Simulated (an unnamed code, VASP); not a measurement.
**One calculation of ZnS, two programs**

```xyz
4
Lattice="3.8110 0.0000 0.0000 -1.9055 3.3004 0.0000 0.0000 0.0000 6.2340" Properties=species:S:1:pos:R:3 pbc="T T T"
Zn    0.0000    2.2003    0.0000
Zn    1.9055    1.1001    3.1170
S     0.0000    2.2003    2.4001
S     1.9055    1.1001    5.5171
```

Alike in both runs: task relaxation of cell and atoms; functional r2SCAN; k mesh 6 × 6 × 4; occupations gaussian, width 0.02 eV; no spin polarisation.

```csv
,VASP,unnamed code
version,VASP 6.6.1,unnamed code
potentials or method,"VASP PAW PBE potentials, release 64 (Zn, S)","scalar-relativistic, plane waves, PAW"
plane-wave cutoff (eV),600,500
valence electrons in the cell,36,36
```

```tsv
	VASP	unnamed code	unnamed code less VASP
gap on the k mesh at the Fermi level, each at its own relaxed structure (eV)	2.79	2.78	-0.011
relaxed volume (Å³/atom)	19.60	19.60	-0.001
relaxed length of the cell vector where the two differ most in proportion (Å)	6.244	6.246	+0.0013
```

VASP's potentials were made for PBE, not for r2SCAN.

Run times:

- unnamed code: 40 s of wall time on 1 thread of an Intel Xeon at 2.7 GHz, started by `dft run input.yaml --threads 1 --pin off --max-ram 2560MiB --backend cpu --events-out ev --progress --plain --runs-dir out`.

Each time is that of a single run on a host shared with other jobs, which can slow it. The unnamed code's time covers its whole relaxation, of 5 steps. The unnamed code was a development build.
